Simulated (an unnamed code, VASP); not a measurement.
# SiGeO4: VASP beside the unnamed code

```
Si Ge O
1.0
     0.00000    3.70352    3.70352
     3.70352    0.00000    3.70352
     3.70352    3.70352    0.00000
Si Ge O
1 1 4
Cartesian
  5.5553 5.5553 5.5553
  3.7035 3.7035 3.7035
  4.6599 2.7471 2.7471
  2.7471 4.6599 2.7471
  2.7471 2.7471 4.6599
  4.6599 4.6599 4.6599
```

Alike in both runs: functional PBE; k mesh 6 × 6 × 6; occupations gaussian, width 0.02 eV; no spin polarisation.

The unnamed code relaxed the structure, and its values are those at the end. VASP's run is a single point on that final structure, the one shown.

```csv
,VASP,unnamed code
version,VASP 6.6.1,unnamed code
potentials or method,"VASP PAW PBE potentials, release 64 (Si, Ge_d, O_h)","scalar-relativistic, plane waves, PAW"
plane-wave cutoff (eV),1340,420
valence electrons in the cell,42,42
```

The unnamed code gave:

```
gap on the k mesh at the Fermi level (eV) : 5.20
least direct gap on the mesh (eV)         : 5.20
pressure (GPa)                            : 21.0
rms of the force components (eV/Å)        : 0.008
```

Q: Which values does VASP return?

A: gap on the k mesh at the Fermi level (eV): 5.20; least direct gap on the mesh (eV): 5.21; pressure (GPa): 20.3; rms of the force components (eV/Å): 0.081.

With one functional, cell and mesh, what is left measures potentials, basis and numerics. The unnamed code's warnings: stress scf threshold loose.

Run times:

|  | VASP | unnamed code |
| --- | --- | --- |
| wall time | not given | 4.6 s |
| run on | 1 core | 1 thread |
| processor | Intel Xeon 6975P-C (Granite Rapids) | Intel Xeon 6975P-C (Granite Rapids) |
| launch command | `mpirun -np 1 vasp_std > vasp.out` | `dft run input.yaml --threads 1 --pin off --max-ram 2048MiB --backend cpu --events-out ev --progress --plain --runs-dir out` |

Each time is that of a single run on a host shared with other jobs, which can slow it. The unnamed code's time covers its whole relaxation, of 2 steps. The unnamed code was a development build.
